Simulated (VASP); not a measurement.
Here is a VASP 6.6.1 calculation.

POSCAR

```
MgO
1.0
    2.9380209034      0.0000000000      0.0000000000
   -1.4690104517      2.5444007392      0.0000000000
    0.0000000000      0.0000000000      2.6796800000
Mg O
1 1
Direct
    0.0000000000      0.0000000000      0.0000000000
    0.3333333333      0.6666666667      0.5000000000
```

INCAR.step1

```
SYSTEM = MgO
PREC = Accurate
ENCUT = 520
EDIFF = 1E-5
ISMEAR = -1
SIGMA = 0.05
LREAL = .False.
LASPH = .True.
NELM = 80
ALGO = Normal
ISIF = 2
LWAVE = .True.
LCHARG = .False.
NBANDS = 11
GGA = PE
```

INCAR.step2

```
SYSTEM = MgO
PREC = Accurate
ENCUT = 520
EDIFF = 1E-6
ISMEAR = -1
SIGMA = 0.05
LREAL = .False.
LASPH = .True.
NELM = 80
ALGO = Normal
ISIF = 2
LWAVE = .False.
LCHARG = .False.
GGA = B3
LHFCALC = .True.
AEXX = 0.2
AGGAX = 0.72
AGGAC = 0.81
ALDAC = 0.19
PRECFOCK = Normal
NBANDS = 11
ISTART = 1
```

KPOINTS

```
Automatic mesh
0
Gamma
  5 5 5
  0 0 0
```

Potentials or basis: VASP PAW PBE potentials, release 64 (Mg, O).

Launch:

```console
$ cat potpaw_PBE.64/Mg/POTCAR potpaw_PBE.64/O/POTCAR > POTCAR
$ cp INCAR.step1 INCAR
$ mpirun -np 1 vasp_std > vasp.out
$ cp INCAR.step2 INCAR
$ mpirun -np 1 vasp_std > vasp.out
```

(1) Estimate the pressure.

(2) Estimate the band gap on the k mesh.

## Answers

(1) -3.7 GPa.

(2) 5.16 eV (least direct gap 5.56 eV).

Caveat: the k points lie up to 0.49 Å⁻¹ apart; the PAW data sets were made with another functional, which shifts forces and pressure a little.

Cost: the B3LYP single point behind this (2 atoms in its input) needed 2.4 min (wall time) on one MPI rank of AMD EPYC 7R13 (Zen 3). The host was shared with other jobs.
